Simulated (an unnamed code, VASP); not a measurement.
**TiC in VASP and in the unnamed code**

POSCAR

```
TiC
1.0
    0.0000000000      2.2072800000      2.1640000000
    2.1207200000      0.0000000000      2.1640000000
    2.1207200000      2.2072800000      0.0000000000
Ti C
1 1
Direct
    0.0000000000      0.0000000000      0.0000000000
    0.5000000000      0.5000000000      0.5000000000
```

The input INCAR.step1:

```
PREC     = Accurate       # precision mode
ENCUT    = 520            # plane-wave cutoff, eV
ISMEAR   = 0              # smearing method
SIGMA    = 0.15           # smearing width, eV
LREAL    = F              # projectors in reciprocal space
LASPH    = T              # aspherical terms in the spheres
NELM     = 100            # most SCF steps
NBANDS   = 15             # bands
GGA      = PE             # functional
ALGO     = Normal         # electronic algorithm
EDIFF    = 1E-4           # SCF threshold, eV
LWAVE    = T              # write WAVECAR
LCHARG   = F              # write CHGCAR
```

Contents of INCAR.step2:

```
PREC     = Accurate       # precision mode
ENCUT    = 520            # plane-wave cutoff, eV
EDIFF    = 1E-6           # SCF threshold, eV
ISMEAR   = 0              # smearing method
SIGMA    = 0.15           # smearing width, eV
LREAL    = F              # projectors in reciprocal space
LASPH    = T              # aspherical terms in the spheres
NELM     = 100            # most SCF steps
ALGO     = Normal         # electronic algorithm
ISIF     = 2              # what is computed and relaxed
LWAVE    = F              # write WAVECAR
LCHARG   = F              # write CHGCAR
METAGGA  = R2SCAN         # meta-GGA
LMIXTAU  = T            
NBANDS   = 15             # bands
ISTART   = 1
```

KPOINTS

```
Automatic mesh
0
Gamma
  18 18 18
```

Input for the unnamed code:

```yaml
crystal:
  lattice:
    - [0.0, 2.20728, 2.164]
    - [2.12072, 0.0, 2.164]
    - [2.12072, 2.20728, 0.0]
  atoms:
    - { symbol: Ti, position: [0.0, 0.0, 0.0] }
    - { symbol: C, position: [0.5, 0.5, 0.5] }
basis:
  ecutwfc: 500
kpoints:
  mp_grid: { grid: [18, 18, 18] }
hamiltonian:
  xc: r2scan
scf:
  occupations: { method: gaussian, width: 0.15 }
output:
  forces: true
  stress: true
  eigenvalues: true
  write_density: true
  write_potential: true
  elf: true
  volumetric_format: npy
```

Change from the starting cell: strain -0.0200 x Voigt [1, -1, 0, 0, 0, 0], atoms carried along.

Alike in both runs: task single point; functional r2SCAN; k mesh 18 × 18 × 18; occupations gaussian, width 0.15 eV; no spin polarisation.

|  | VASP | unnamed code |
| --- | --- | --- |
| version | VASP 6.6.1 | unnamed code |
| potentials or method | VASP PAW PBE potentials, release 64 (Ti_sv, C) | scalar-relativistic, plane waves, PAW |
| plane-wave cutoff (eV) | 520 | 500 |
| valence electrons in the cell | 16 | 16 |

```tsv
	VASP	unnamed code	unnamed code less VASP
gap on the k mesh at the Fermi level (eV)	none	none	-
pressure (GPa)	1.6	0.7	-0.95
traceless stress, the component that is largest in VASP (GPa)	8.47	8.36	-0.106
```

VASP's potentials were made for PBE, not for r2SCAN. A gap of «none» marks a metal or a gap that the smearing closes. With one functional, cell and mesh, what is left measures potentials, basis and numerics.

Run times:

|  | VASP | unnamed code |
| --- | --- | --- |
| wall time | not given | 68 s |
| run on | 1 core | 1 thread |
| processor | Intel Xeon 6975P-C (Granite Rapids) | Intel Xeon at 2.5 GHz (Skylake/Cascade Lake) |
| launch command | `mpirun -np 1 vasp_std > vasp.out` | `dft run input.yaml --threads 1 --pin off --max-ram 2560MiB --backend cpu --events-out ev --progress --plain --runs-dir out` |

Each time is that of a single run on a host shared with other jobs, which can slow it. A time includes anything else that the run computed. The unnamed code was a development build. These times show the scale of the cost.
